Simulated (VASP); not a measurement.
A run of VASP 6.6.1:

Contents of INCAR:

```
SYSTEM = Rb3NbS3
PREC = Accurate
ENCUT = 500
EDIFF = 1E-6
ISMEAR = 0
SIGMA = 0.15
LREAL = .False.
LASPH = .True.
NELM = 120
ALGO = Normal
ISIF = 2
LWAVE = .False.
LCHARG = .False.
GGA = PE
NBANDS = 38
GGA_COMPAT = .False.
```

File KPOINTS:

```
regular mesh
0
Gamma
  2 2 3
  0 0 0
```

The input POSCAR:

```
Rb3NbS3
1.0
   10.7258162955     -0.0000000042      0.0000000000
   -5.3629081441      9.2888293903      0.0000000000
    0.0000000000      0.0000000000      4.5721856062
Rb Nb S
3 1 3
Direct
    0.5000000000      0.0000000000      0.0000000000
    0.0000000000      0.5000000000      0.0000000000
    0.5000000000      0.5000000000      0.0000000000
    0.0000000000      0.0000000000      0.0000000000
    0.3333333333      0.6666666667      0.0000000000
    0.6666666667      0.3333333333      0.0000000000
    0.0000000000      0.0000000000      0.5000000000
```

Potentials or basis: VASP PAW PBE potentials, release 64 (Rb_sv, Nb_sv, S).

The run is started by

```sh
$ cat potpaw_PBE.64/Rb_sv/POTCAR potpaw_PBE.64/Nb_sv/POTCAR potpaw_PBE.64/S/POTCAR > POTCAR
$ mpirun -np 1 vasp_std > vasp.out
```

Hardware: 1 thread of Intel Xeon 8481C, with other jobs on the host.

Problem. How long does it take, and how much memory?

Solution. It took 2.2 min on 1 thread of Intel Xeon 8481C (shared host), peak memory 0.54 GiB. Counts: scf iterations 22, k points 4.
